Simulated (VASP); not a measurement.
# PtS2 in VASP: notebook

PtS2 is run at these levels: PBE+D3(BJ); tasks: single point.

All numbers are computed with VASP 6.6.1; they aren't measurements. Logs are shortened: lines on timing, memory, paths and dates and some standing lists are left out, and cuts for length are marked.

## 1. The cell of the first run

The cell holds a slab with vacuum, 6 atoms: a = 3.428 Å, b = 3.428 Å, c = 23.169 Å, α = 90.00°, β = 90.00°, γ = 120.00°.

## 2. Single point, PBE+D3(BJ)

The input, INCAR:

```
PREC = Accurate
ENCUT = 400
EDIFF = 1E-6
ISMEAR = 0
SIGMA = 0.1
LREAL = F
LASPH = T
NELM = 120
ALGO = Normal
ISIF = 2
LWAVE = F
LCHARG = T
LDIPOL = T
IDIPOL = 3
DIPOL = 0.5 0.5 0.419
GGA = PE
IVDW = 12
LELF = T
LVHAR = T
LVACPOTAV = T
NBANDS = 31
GGA_COMPAT = F
NELMDL = -8
```

The input, KPOINTS:

```
regular mesh
0
Gamma
  12 12 1
```

The input, POSCAR:

```
PtS2
1.0
    3.4284635896      0.0000000000      0.0000000000
   -1.7142317948      2.9691365645      0.0000000000
    0.0000000000      0.0000000000     23.1690059799
Pt S
2 4
Direct
    0.0000000000      0.0000000000      0.2553951387
    1.2222222222      0.7777777778      0.5823190903
    0.3333333333      0.6666666667      0.3165652854
    0.3333333333      0.6666666667      0.1942249920
    0.8888888889      0.1111111111      0.6434892370
    0.8888888889      0.1111111111      0.5211489436
```

Potentials or basis: VASP PAW PBE potentials, release 64 (Pt, S).

Run with:

```sh
$ cat potpaw_PBE.64/Pt/POTCAR potpaw_PBE.64/S/POTCAR > POTCAR
$ mpirun -np 1 vasp_std > vasp.out
```

OUTCAR:

```text
PREC = Accurate
   ENCUT = 400
   EDIFF = 1E-6
   ISMEAR = 0
   LREAL = F
   LASPH = T
   NELM = 120
   ISIF = 2
   GGA = PE
   IVDW = 12
   NELMDL = -8
 IVDW          = 12

 ion  position               nearest neighbor table
   1  0.000  0.000  0.255-   3 2.43   4 2.43   3 2.43   4 2.43   3 2.43   4 2.43
   2  0.222  0.778  0.582-   5 2.43   6 2.43   5 2.43   6 2.43   5 2.43   6 2.43
   3  0.333  0.667  0.317-   1 2.43   1 2.43   1 2.43
   4  0.333  0.667  0.194-   1 2.43   1 2.43   1 2.43
   5  0.889  0.111  0.643-   2 2.43   2 2.43   2 2.43
   6  0.889  0.111  0.521-   2 2.43   2 2.43   2 2.43

  LATTYP: Found a hexagonal cell.
 ALAT       =     3.4284635896
 C/A-ratio  =     6.7578392987

  Lattice vectors:

 A1 = (   3.4284635896,   0.0000000000,   0.0000000000)
 A2 = (  -1.7142317948,   2.9691365645,   0.0000000000)
 A3 = (   0.0000000000,   0.0000000000,  23.1690059799)

Analysis of symmetry for initial positions (statically):
=====================================================================
 Subroutine PRICEL returns:
 Original cell was already a primitive cell.

 Routine SETGRP: Setting up the symmetry group for a
 hexagonal supercell.

 Subroutine GETGRP returns: Found  4 space group operations
 (whereof  2 operations were pure point group operations)
 out of a pool of 24 trial point group operations.

The static configuration has the point symmetry C_1h.
 The point group associated with its full space group is C_2h.

Analysis of symmetry for dynamics (positions and initial velocities):
=====================================================================
 Subroutine PRICEL returns:
 Original cell was already a primitive cell.

 Routine SETGRP: Setting up the symmetry group for a
 hexagonal supercell.

 Subroutine GETGRP returns: Found  4 space group operations
 (whereof  2 operations were pure point group operations)
 out of a pool of 24 trial point group operations.

The dynamic configuration has the point symmetry C_1h.
 The point group associated with its full space group is C_2h.

 Subroutine INISYM returns: Found  4 space group operations
 (whereof  2 operations are pure point group operations),
 and found     1 'primitive' translations

----------------------------------------------------------------------------------------

                                     Primitive cell

  volume of cell :     235.8507

  direct lattice vectors                    reciprocal lattice vectors
     3.428463590  0.000000000  0.000000000     0.291675841  0.168399125  0.000000000
    -1.714231795  2.969136564  0.000000000     0.000000000  0.336798250  0.000000000
     0.000000000  0.000000000 23.169005980     0.000000000  0.000000000  0.043161109

  length of vectors
     3.428463590  3.428463590 23.169005980     0.336798250  0.336798250  0.043161109

  position of ions in fractional coordinates (direct lattice)
     0.000000000  0.000000000  0.255395139
     0.222222222  0.777777778  0.582319090
     0.333333333  0.666666667  0.316565285
     0.333333333  0.666666667  0.194224992
     0.888888889  0.111111111  0.643489237
     0.888888889  0.111111111  0.521148944

  ion indices of the primitive-cell ions
   primitive index   ion index
                 1           1
                 2           2
                 3           3
                 4           4
                 5           5
                 6           6

----------------------------------------------------------------------------------------

 KPOINTS: regular mesh

Automatic generation of k-mesh.
 Grid dimensions read from file:
 generate k-points for:   12   12    1

 Generating k-lattice:

  Cartesian coordinates                     Fractional coordinates (reciprocal lattice)
     0.024306320  0.014033260  0.000000000     0.083333333  0.000000000  0.000000000
     0.000000000  0.028066521  0.000000000     0.000000000  0.083333333  0.000000000
     0.000000000  0.000000000  0.043161109     0.000000000  0.000000000  1.000000000

  Length of vectors
     0.028066521  0.028066521  0.043161109

  Shift w.r.t. Gamma in fractional coordinates (k-lattice)
     0.000000000  0.000000000  0.000000000

 Subroutine IBZKPT returns following result:
 ===========================================

 Found     43 irreducible k-points:

 Following reciprocal coordinates:
            Coordinates               Weight
  0.000000  0.000000  0.000000      1.000000
  0.083333  0.000000  0.000000      4.000000
 -0.083333  0.083333  0.000000      2.000000
  0.166667  0.000000  0.000000      4.000000
 -0.166667  0.166667  0.000000      2.000000
  0.250000  0.000000  0.000000      4.000000
[... 16 lines left out ...]
 -0.083333  0.416667  0.000000      4.000000
 -0.416667  0.333333  0.000000      4.000000
 [... further k-points ...]
   k-points           NKPTS =     43   k-points in BZ     NKDIM =     43   number of bands    NBANDS=     31
   number of dos      NEDOS =    301   number of ions     NIONS =      6
   total plane-waves  NPLWV =  92160
   dimension x,y,z NGX =    24 NGY =   24 NGZ =  160
   dimension x,y,z NGXF=    48 NGYF=   48 NGZF=  320
   ions per type =               2   4
   NGX,Y,Z   is equivalent  to a cutoff of  11.64, 11.64, 11.48 a.u.
   NGXF,Y,Z  is equivalent  to a cutoff of  23.28, 23.28, 22.96 a.u.
 SYSTEM =  unknown system
   PREC   = accura    normal or accurate (medium, high low for compatibility)
   ISTART =      0    job   : 0-new  1-cont  2-samecut
   ICHARG =      2    charge: 1-file 2-atom 10-const
   ISPIN  =      1    spin polarized calculation?
   LNONCOLLINEAR =      F non collinear calculations
   LSORBIT =      F    spin-orbit coupling
   LASPH  =      T    aspherical Exc in radial PAW
   ENCUT  =  400.0 eV  29.40 Ry    5.42 a.u.   5.59  5.59 37.78*2*pi/ulx,y,z
   NELM   =    120;   NELMIN=  2; NELMDL= -8     # of ELM steps
   EDIFF  = 0.1E-05   stopping-criterion for ELM
   LREAL  =      F    real-space projection
[... 7 lines left out ...]
   TEBEG  =    0.0;   TEEND  =   0.0 temperature during run
   PSTRESS=    0.0 pullay stress
   NELECT =      44.0000    total number of electrons
   NUPDOWN=      -1.0000    fix difference up-down
   EMIN   =  10.00;   EMAX   =-10.00  energy-range for DOS
   EFERMI =   0.00;   METHOD = LEGACY
   ISMEAR =     0;   SIGMA  =   0.10  broadening in eV -4-tet -1-fermi 0-gaus
   EFERMI_NEDOS =   21; number of points for ismear=-14 and -15
   IALGO  =     38    algorithm
   IMIX   =      4    mixing-type and parameters
     AMIX     =   0.40;   BMIX     =  1.00
     AMIX_MAG =   1.60;   BMIX_MAG =  1.00
  volume/ion in A,a.u.               =      39.31       265.27
  Fermi-wavevector in a.u.,A,eV,Ry     =   0.935434  1.767715 11.905609  0.875038
  Thomas-Fermi vector in A             =   2.062341
   LORBIT       =      0    0 simple, 1 ext, 2 COOP (PROOUT), +10 PAW based schemes
   GGA     = PE    functional components
   LHFCALC =     F    Hartree Fock is set to
   AEXX    =    0.0000 exact exchange contribution
   IVDW    =    12    specifies the selected vdW correction
   LEPSILON=     F    determine dielectric tensor
   LRPA    =     F    only Hartree local field effects (RPA)
 non-spin polarized calculation
 Gauss-broadening in eV      SIGMA  =   0.10
  energy-cutoff  :      400.00
  volume of cell :      235.85
 maximum number of plane-waves:      4347
   NGX = 11   NGY = 11   NGZ = 75

 dipolmoment           0.000000      0.000000      0.000001 electrons x Angstroem

 number of electron      44.0000002 magnetization

 dipolmoment           0.000000      0.000000     -0.000001 electrons x Angstroem

 Free energy of the ion-electron system (eV)
  ---------------------------------------------------
  ext. energy  EPLUGINS =         0.00000000
  ---------------------------------------------------
  free energy    TOTEN  =       -27.31919578 eV

  energy without entropy =      -27.30333907  energy(sigma->0) =      -27.31126743

 E-fermi :   0.5022     XC(G=0):  -5.7926

 val. band max:        0.4746647302   @ k =  -0.2500   0.2500   0.0000
 cond. band min:       0.5688250411   @ k =   0.2500   0.0833   0.0000
 fundamental gap:      0.0941603109
 Fermi energy:         0.5022031005

 k-point     1 :       0.0000    0.0000    0.0000
  band No.  band energies     occupation
      1     -14.7320      2.00000
      2     -14.7293      2.00000
      3     -12.8426      2.00000
      4     -12.8356      2.00000
      5      -6.2930      2.00000
      6      -6.2588      2.00000
[... 23 lines left out ...]
     30       5.4406      0.00000
     31       5.9453      0.00000

 k-point     2 :       0.0833    0.0000    0.0000
  band No.  band energies     occupation
      1     -14.6555      2.00000
      2     -14.6529      2.00000
      3     -12.8142      2.00000
      4     -12.8075      2.00000
      5      -6.2117      2.00000
      6      -6.1780      2.00000
[... 23 lines left out ...]
     30       5.5577      0.00000
     31       6.0574      0.00000

 k-point     3 :      -0.0833    0.0833    0.0000
  band No.  band energies     occupation
      1     -14.6555      2.00000
      2     -14.6529      2.00000
      3     -12.8142      2.00000
      4     -12.8074      2.00000
      5      -6.2117      2.00000
      6      -6.1780      2.00000
[... 23 lines left out ...]
     30       5.5577      0.00000
     31       6.0573      0.00000

 k-point     4 :       0.1667    0.0000    0.0000
  band No.  band energies     occupation
      1     -14.4384      2.00000
      2     -14.4359      2.00000
      3     -12.7344      2.00000
      4     -12.7284      2.00000
      5      -6.0155      2.00000
      6      -5.9853      2.00000
[... 23 lines left out ...]
     30       5.8769      0.00000
     31       6.2898      0.00000

 k-point     5 :      -0.1667    0.1667    0.0000
  band No.  band energies     occupation
      1     -14.4384      2.00000
      2     -14.4359      2.00000
      3     -12.7345      2.00000
      4     -12.7284      2.00000
      5      -6.0156      2.00000
      6      -5.9852      2.00000
[... 23 lines left out ...]
     30       5.8768      0.00000
     31       6.2881      0.00000
[... 542 lines left out ...]
     30       6.5594      0.00000
     31       6.7795      0.00000

 k-point    22 :       0.3333    0.0833    0.0000
  band No.  band energies     occupation
      1     -13.5769      2.00000
      2     -13.5755      2.00000
      3     -12.4325      2.00000
      4     -12.4301      2.00000
      5      -6.3321      2.00000
      6      -6.3271      2.00000
[... 23 lines left out ...]
     30       7.0669      0.00000
     31       7.4121      0.00000

 k-point    23 :      -0.0833    0.4167    0.0000
  band No.  band energies     occupation
      1     -13.5770      2.00000
      2     -13.5755      2.00000
      3     -12.4326      2.00000
      4     -12.4300      2.00000
      5      -6.3320      2.00000
      6      -6.3272      2.00000
[... 23 lines left out ...]
     30       7.0669      0.00000
     31       7.4120      0.00000

 k-point    24 :      -0.4167    0.3333    0.0000
  band No.  band energies     occupation
      1     -13.5772      2.00000
      2     -13.5752      2.00000
      3     -12.4331      2.00000
      4     -12.4295      2.00000
      5      -6.3319      2.00000
      6      -6.3273      2.00000
[... 23 lines left out ...]
     30       7.0613      0.00000
     31       7.3751      0.00000

 [... further k-points ...]

------------------------ aborting loop because EDIFF is reached ----------------------------------------

 Edisp (eV)   -1.79588

 E8    (eV) :    -0.7499

  FORCE on cell =-STRESS in cart. coord.  units (eV):
  Direction    XX          YY          ZZ          XY          YZ          ZX
  --------------------------------------------------------------------------------------
  -------------------------------------------------------------------------------------
  Total      -0.30718    -0.30814    -0.78015    -0.00083     0.00002    -0.00003
  in kB      -2.08675    -2.09322    -5.29967    -0.00560     0.00012    -0.00021
  external pressure =       -3.16 kB  Pullay stress =        0.00 kB

 VOLUME and BASIS-vectors are now :
 -----------------------------------------------------------------------------
  energy-cutoff  :      400.00
  volume of cell :      235.85
      direct lattice vectors                 reciprocal lattice vectors
     3.428463590  0.000000000  0.000000000     0.291675841  0.168399125  0.000000000
    -1.714231795  2.969136564  0.000000000     0.000000000  0.336798250  0.000000000
     0.000000000  0.000000000 23.169005980     0.000000000  0.000000000  0.043161109

 POSITION                                       TOTAL-FORCE (eV/Angst)
 -----------------------------------------------------------------------------------
      0.00000      0.00000      5.91725        -0.000300      0.000173      0.040467
     -0.57141      2.30933     13.49175         0.000300     -0.000173     -0.040467
     -0.00000      1.97942      7.33450         0.000198     -0.000114     -0.023700
     -0.00000      1.97942      4.50000         0.000064     -0.000037      0.050152
      2.85705      0.32990     14.90901        -0.000064      0.000037     -0.050152
      2.85705      0.32990     12.07450        -0.000198      0.000114      0.023700
 -----------------------------------------------------------------------------------
    total drift:                               -0.000000      0.000000     -0.000049

  FREE ENERGIE OF THE ION-ELECTRON SYSTEM (eV)
  ---------------------------------------------------
  free  energy   TOTEN  =       -29.1150776168 eV

  energy  without entropy=      -29.0992209016  energy(sigma->0) =      -29.10714926

 vacuum level on the upper side and lower side of the slab         5.675         5.675
```

Run time: 4.4 min. Hardware: 1 thread of Intel Xeon 6975P-C, shared host; peak memory 0.4 GiB.

Results:

| Quantity | Value |
| --- | --- |
| Free energy | -29.1151 eV |
| Largest force | 0.050 eV/Å |
| Band gap on the k mesh | zero (band 22 reaches 0.94 eV, above the bottom of band 23 at 0.30 eV) |
| Dispersion energy per atom | -0.299 eV |

Forces on the atoms (eV/Å):
```
Pt   0.000  0.000  0.040
Pt   0.000  0.000 -0.040
S    0.000  0.000 -0.024
S    0.000  0.000  0.050
S    0.000  0.000 -0.050
S    0.000  0.000  0.024
```

Caveat: spin-orbit coupling is left out, which moves the levels of the heavy elements.

## 3. Single point, PBE+D3(BJ)

The input, INCAR:

```
PREC = Accurate
ENCUT = 400
EDIFF = 1E-6
ISMEAR = 0
SIGMA = 0.1
LREAL = False
LASPH = True
NELM = 120
ALGO = Normal
ISIF = 2
LWAVE = False
LCHARG = True
LDIPOL = True
IDIPOL = 3
DIPOL = 0.5 0.5 0.386
GGA = PE
IVDW = 12
LELF = True
LVHAR = True
LVACPOTAV = True
NBANDS = 31
GGA_COMPAT = False
NELMDL = -8
```

KPOINTS is that of step 2.

The input, POSCAR:

```
PtS2
1.0
    3.4284635896      0.0000000000      0.0000000000
   -1.7142317948      2.9691365645      0.0000000000
    0.0000000000      0.0000000000     23.1690059799
Pt S
2 4
Direct
    0.0000000000      0.0000000000      0.2553951387
    1.4444444444      0.5555555556      0.5162825930
    0.3333333333      0.6666666667      0.3165652854
    0.3333333333      0.6666666667      0.1942249920
    1.1111111111     -0.1111111111      0.5774527397
    1.1111111111     -0.1111111111      0.4551124463
```

Potentials or basis: VASP PAW PBE potentials, release 64 (Pt, S).

Run with:

```sh
$ cat potpaw_PBE.64/Pt/POTCAR potpaw_PBE.64/S/POTCAR > POTCAR
$ mpirun -np 1 vasp_std > vasp.out
```

OUTCAR:

```text
PREC = Accurate
   ENCUT = 400
   EDIFF = 1E-6
   ISMEAR = 0
   LREAL = False
   LASPH = True
   NELM = 120
   ISIF = 2
   GGA = PE
   IVDW = 12
   NELMDL = -8
 IVDW          = 12

 ion  position               nearest neighbor table
   1  0.000  0.000  0.255-   3 2.43   4 2.43   3 2.43   4 2.43   3 2.43   4 2.43
   2  0.444  0.556  0.516-   5 2.43   6 2.43   5 2.43   6 2.43   5 2.43   6 2.43
   3  0.333  0.667  0.317-   1 2.43   1 2.43   1 2.43
   4  0.333  0.667  0.194-   1 2.43   1 2.43   1 2.43
   5  0.111  0.889  0.577-   2 2.43   2 2.43   2 2.43
   6  0.111  0.889  0.455-   2 2.43   2 2.43   2 2.43

  LATTYP: Found a hexagonal cell.
 ALAT       =     3.4284635896
 C/A-ratio  =     6.7578392987
[... 1028 lines left out ...]
  Total      -0.13551    -0.12251    -1.32623     0.01125     0.03428    -0.05937
  in kB      -0.92053    -0.83226    -9.00935     0.07645     0.23286    -0.40333
  external pressure =       -3.59 kB  Pullay stress =        0.00 kB

 VOLUME and BASIS-vectors are now :
 -----------------------------------------------------------------------------
  energy-cutoff  :      400.00
  volume of cell :      235.85
      direct lattice vectors                 reciprocal lattice vectors
     3.428463590  0.000000000  0.000000000     0.291675841  0.168399125  0.000000000
    -1.714231795  2.969136564  0.000000000     0.000000000  0.336798250  0.000000000
     0.000000000  0.000000000 23.169005980     0.000000000  0.000000000  0.043161109

 POSITION                                       TOTAL-FORCE (eV/Angst)
 -----------------------------------------------------------------------------------
      0.00000      0.00000      5.91725         0.033714     -0.019465      0.477212
      0.57141      1.64952     11.96175        -0.033714      0.019465     -0.477212
     -0.00000      1.97942      7.33450        -0.007986      0.004611     -0.069999
     -0.00000      1.97942      4.50000        -0.013340      0.007702     -0.157928
     -1.14282      2.63923     13.37901         0.013340     -0.007702      0.157928
     -1.14282      2.63923     10.54450         0.007986     -0.004611      0.069999
 -----------------------------------------------------------------------------------
    total drift:                                0.000001     -0.000000     -0.000488

  FREE ENERGIE OF THE ION-ELECTRON SYSTEM (eV)
  ---------------------------------------------------
  free  energy   TOTEN  =       -29.3339732854 eV

  energy  without entropy=      -29.3170697795  energy(sigma->0) =      -29.32552153

 vacuum level on the upper side and lower side of the slab         5.726         5.726
```

stdout:

```text
POSCAR found type information on POSCAR PtS
 POSCAR found :  2 types and       6 ions
 scaLAPACK will be used
 LDA part: xc-table for (Slater+PW92), standard interpolation
 POSCAR, INCAR and KPOINTS ok, starting setup
 FFT: planning ... GRIDC
 FFT: planning ... GRID_SOFT
 FFT: planning ... GRID
 WAVECAR not read
 entering main loop
 -----------------------------------------------------------------------------
|                                                                             |
|           W    W    AA    RRRRR   N    N  II  N    N   GGGG   !!!           |
|           W    W   A  A   R    R  NN   N  II  NN   N  G    G  !!!           |
|           W    W  A    A  R    R  N N  N  II  N N  N  G       !!!           |
|           W WW W  AAAAAA  RRRRR   N  N N  II  N  N N  G  GGG   !            |
|           WW  WW  A    A  R   R   N   NN  II  N   NN  G    G                |
|           W    W  A    A  R    R  N    N  II  N    N   GGGG   !!!           |
|                                                                             |
|     Did not find any points to average over, which means that no vacuum     |
|     field-free region was found. Please increase the size of  your cell     |
|     in the dimension of the dipole correction to obtain accurate            |
|     workfunction values.                                                    |
|                                                                             |
 -----------------------------------------------------------------------------
```

Wall time 4.8 min (1 thread of Intel Xeon 6975P-C, shared host); peak memory 0.4 GiB.

Results:

```
Free energy                : -29.3340 eV
Largest force              : 0.479 eV/Å
Band gap on the k mesh     : zero (band 22 reaches 0.90 eV, above the bottom of band 23 at 0.19 eV)
Dispersion energy per atom : -0.328 eV
```

Forces on the atoms (eV/Å):
```
Pt   0.034 -0.019  0.477
Pt  -0.034  0.019 -0.477
S   -0.008  0.005 -0.070
S   -0.013  0.008 -0.158
S    0.013 -0.008  0.158
S    0.008 -0.005  0.070
```

Caveat: spin-orbit coupling is left out, which moves the levels of the heavy elements.
